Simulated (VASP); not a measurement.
# Ru (Im-3m) in VASP: relaxation of cell and atoms with PBE

Aim: the relaxation of cell and atoms of Ru with PBE.

All numbers are computed with VASP 6.6.1; they aren't measurements. Logs are shortened: lines on timing, memory, paths and dates and some standing lists are left out, and cuts for length are marked.

## 1. The cell of the first run

It takes space group Im-3m (No. 229, cubic). Conventional cell: a = 3.007 Å, b = 3.007 Å, c = 3.007 Å, α = 90.00°, β = 90.00°, γ = 90.00°. Within 3.4 Å of Ru (site symmetry m-3m) lie 14 Ru at 2.60 to 3.01 Å.

This isn't the form of Ru at room conditions, which is hcp.

## 2. Relaxation of cell and atoms, PBE

Contents of INCAR:

```
SYSTEM = Ru
ALGO = Normal
EDIFF = 1E-7
EDIFFG = -0.05
ENCUT = 500
GGA = PE
GGA_COMPAT = .False.
IBRION = 2
ISIF = 3
ISMEAR = 0
LASPH = .True.
LCHARG = .False.
LREAL = .False.
LWAVE = .False.
NELM = 120
NELMIN = 4
NSW = 100
PREC = Accurate
SIGMA = 0.1
```

Contents of KPOINTS:

```
k-points
0
Gamma
  10 10 10
  0 0 0
```

Contents of POSCAR:

```
Ru
1.0
   -1.5036945962      1.5036945962      1.5036945962
    1.5036945962     -1.5036945962      1.5036945962
    1.5036945962      1.5036945962     -1.5036945962
Ru
1
Direct
    0.0000000000      0.0000000000      0.0000000000
```

Potentials or basis: VASP PAW PBE potentials, release 64 (Ru_pv).

Command:

```sh
> cat potpaw_PBE.64/Ru_pv/POTCAR > POTCAR
> mpirun -np 1 vasp_std > vasp.out
```

OUTCAR:

```text
SYSTEM = Ru
   EDIFF = 1E-7
   EDIFFG = -0.05
   ENCUT = 500
   GGA = PE
   IBRION = 2
   ISIF = 3
   ISMEAR = 0
   LASPH = .True.
   LREAL = .False.
   NELM = 120
   NELMIN = 4
   NSW = 100
   PREC = Accurate

 ion  position               nearest neighbor table
   1  0.000  0.000  0.000-

  LATTYP: Found a body centered cubic cell.
 ALAT       =     3.0073891924

  Lattice vectors:

 A1 = (  -1.5036945962,   1.5036945962,   1.5036945962)
 A2 = (   1.5036945962,  -1.5036945962,   1.5036945962)
 A3 = (   1.5036945962,   1.5036945962,  -1.5036945962)

Analysis of symmetry for initial positions (statically):
=====================================================================
 Subroutine PRICEL returns:
 Original cell was already a primitive cell.

 Routine SETGRP: Setting up the symmetry group for a
 body centered cubic supercell.

 Subroutine GETGRP returns: Found 48 space group operations
 (whereof 48 operations were pure point group operations)
 out of a pool of 48 trial point group operations.

The static configuration has the point symmetry O_h .

Analysis of symmetry for dynamics (positions and initial velocities):
=====================================================================
 Subroutine PRICEL returns:
 Original cell was already a primitive cell.

 Routine SETGRP: Setting up the symmetry group for a
 body centered cubic supercell.

 Subroutine GETGRP returns: Found 48 space group operations
 (whereof 48 operations were pure point group operations)
 out of a pool of 48 trial point group operations.

The dynamic configuration has the point symmetry O_h .

 Subroutine INISYM returns: Found 48 space group operations
 (whereof 48 operations are pure point group operations),
 and found     1 'primitive' translations

----------------------------------------------------------------------------------------

                                     Primitive cell

  volume of cell :      13.6000

  direct lattice vectors                    reciprocal lattice vectors
    -1.503694596  1.503694596  1.503694596     0.000000000  0.332514329  0.332514329
     1.503694596 -1.503694596  1.503694596     0.332514329  0.000000000  0.332514329
     1.503694596  1.503694596 -1.503694596     0.332514329  0.332514329  0.000000000
[... 98 lines left out ...]
   EFERMI_NEDOS =   21; number of points for ismear=-14 and -15
   IALGO  =     38    algorithm
   IMIX   =      4    mixing-type and parameters
     AMIX     =   0.40;   BMIX     =  1.00
     AMIX_MAG =   1.60;   BMIX_MAG =  1.00
  volume/ion in A,a.u.               =      13.60        91.78
  Fermi-wavevector in a.u.,A,eV,Ry     =   1.652994  3.123705 37.176399  2.732388
  Thomas-Fermi vector in A             =   2.741508
   LORBIT       =      0    0 simple, 1 ext, 2 COOP (PROOUT), +10 PAW based schemes
   GGA     = PE    functional components
   LHFCALC =     F    Hartree Fock is set to
   AEXX    =    0.0000 exact exchange contribution
   IVDW    =     0    specifies the selected vdW correction
   LEPSILON=     F    determine dielectric tensor
   LRPA    =     F    only Hartree local field effects (RPA)
 conjugate gradient relaxation of ions
 non-spin polarized calculation
 Gauss-broadening in eV      SIGMA  =   0.10
  energy-cutoff  :      500.00
  volume of cell :       13.60
 maximum number of plane-waves:       370
   NGX =  9   NGY =  9   NGZ =  9

--------------------------------------- Ionic step        1  -------------------------------------------

 number of electron      13.9999994 magnetization

 Free energy of the ion-electron system (eV)
  ---------------------------------------------------
  ext. energy  EPLUGINS =         0.00000000
  ---------------------------------------------------
  free energy    TOTEN  =        -8.58488579 eV

  energy without entropy =       -8.57512587  energy(sigma->0) =       -8.58000583

------------------------ aborting loop because EDIFF is reached ----------------------------------------

  FORCE on cell =-STRESS in cart. coord.  units (eV):
  Direction    XX          YY          ZZ          XY          YZ          ZX
  --------------------------------------------------------------------------------------
  -------------------------------------------------------------------------------------
  Total        1.1984269      1.1984269      1.1984269      0.0000000      0.0000000     -0.0000000
  in kB      141.1832695    141.1832695    141.1832695      0.0000000      0.0000000     -0.0000000
  external PRESSURE =     141.1832695 kB  Pullay stress =       0.0000000 kB
[... 92 lines left out ...]
--------------------------------------- Ionic step        4  -------------------------------------------

 number of electron      14.0000005 magnetization

 Free energy of the ion-electron system (eV)
  ---------------------------------------------------
  ext. energy  EPLUGINS =         0.00000000
  ---------------------------------------------------
  free energy    TOTEN  =        -8.61127887 eV

  energy without entropy =       -8.60082606  energy(sigma->0) =       -8.60605247

 E-fermi :  12.1342     XC(G=0): -13.8191

 val. band max:       12.1308165981   @ k =   0.3000   0.1000   0.1000
 cond. band min:      12.1430379139   @ k =   0.2000   0.2000   0.1000
 fundamental gap:      0.0122213158
 Fermi energy:        12.1342305503

 k-point     1 :       0.0000    0.0000    0.0000
  band No.  band energies     occupation
      1     -30.3974      2.00000
      2     -30.3974      2.00000
      3     -30.3974      2.00000
      4       4.2944      2.00000
      5       9.4322      2.00000
      6       9.4322      2.00000
      7       9.4322      2.00000
      8      12.0683      1.64875
      9      12.0683      1.64874
     10      22.7196      0.00000
     11      29.2923      0.00000
[... 309 lines left out ...]
 k-point    24 :      -0.3000    0.3000    0.1000
  band No.  band energies     occupation
      1     -31.0004      2.00000
      2     -30.6319      2.00000
      3     -30.4691      2.00000
      4       6.7952      2.00000
      5       8.6264      2.00000
      6       9.5354      2.00000
      7      11.2004      2.00000
      8      12.2272      0.18854
      9      12.9761      0.00000
     10      22.7197      0.00000
     11      26.9754      0.00000

 [... further k-points ...]

------------------------ aborting loop because EDIFF is reached ----------------------------------------

  FORCE on cell =-STRESS in cart. coord.  units (eV):
  Direction    XX          YY          ZZ          XY          YZ          ZX
  --------------------------------------------------------------------------------------
  -------------------------------------------------------------------------------------
  Total       -0.0034421     -0.0034421     -0.0034421      0.0000000     -0.0000000      0.0000000
  in kB       -0.3875971     -0.3875971     -0.3875971      0.0000000     -0.0000000      0.0000000
  external PRESSURE =      -0.3875971 kB  Pullay stress =       0.0000000 kB
[... 16 lines left out ...]
  FREE ENERGIE OF THE ION-ELECTRON SYSTEM (eV)
  ---------------------------------------------------
  free  energy   TOTEN  =        -8.6112788719 eV

  energy  without entropy=       -8.6008260650  energy(sigma->0) =       -8.60605247

 reached required accuracy - stopping structural energy minimisation
```

CONTCAR:

```text
Ru
   1.00000000000000
    -1.5265072070887009    1.5265072070887009    1.5265072070887009
     1.5265072070887009   -1.5265072070887009    1.5265072070887009
     1.5265072070887009    1.5265072070887009   -1.5265072070887009
  Ru
     1
Direct
     0.0000000000000000    0.0000000000000000    0.0000000000000000

  0.00000000E+00  0.00000000E+00  0.00000000E+00
```

Wall time 25 s (1 thread of Intel Xeon (Emerald Rapids), shared host); peak memory 0.13 GiB.

What came out:

* Free energy: -8.6113 eV
* Relaxed volume: 14.23 Å³/atom
* Relaxed cell: a = 2.644 Å, b = 2.644 Å, c = 2.644 Å, α = 109.47°, β = 109.47°, γ = 109.47°
* Space group after relaxing (to 0.1 Å): Im-3m (No. 229)
* Energy gained by relaxing: 26.4 meV/atom
* Ionic steps: 4
* Pressure after relaxing: 0.0 GPa
* Band gap on the k mesh: zero (bands 7 and 8 overlap by 3.17 eV)

The path:
```
step  energy change (eV)  largest force (eV/Å)  pressure (GPa)  volume (Å³)
   1              0.0000                0.0000           14.12        13.60
   2              0.1434                0.0000          -25.72        16.10
   3             -0.0263                0.0000           -0.62        14.26
   4             -0.0264                0.0000           -0.04        14.23
```

Final structure:
```xyz
1
Lattice="-1.5265 1.5265 1.5265 1.5265 -1.5265 1.5265 1.5265 1.5265 -1.5265" Properties=species:S:1:pos:R:3 pbc="T T T"
Ru    0.0000    0.0000    0.0000
```
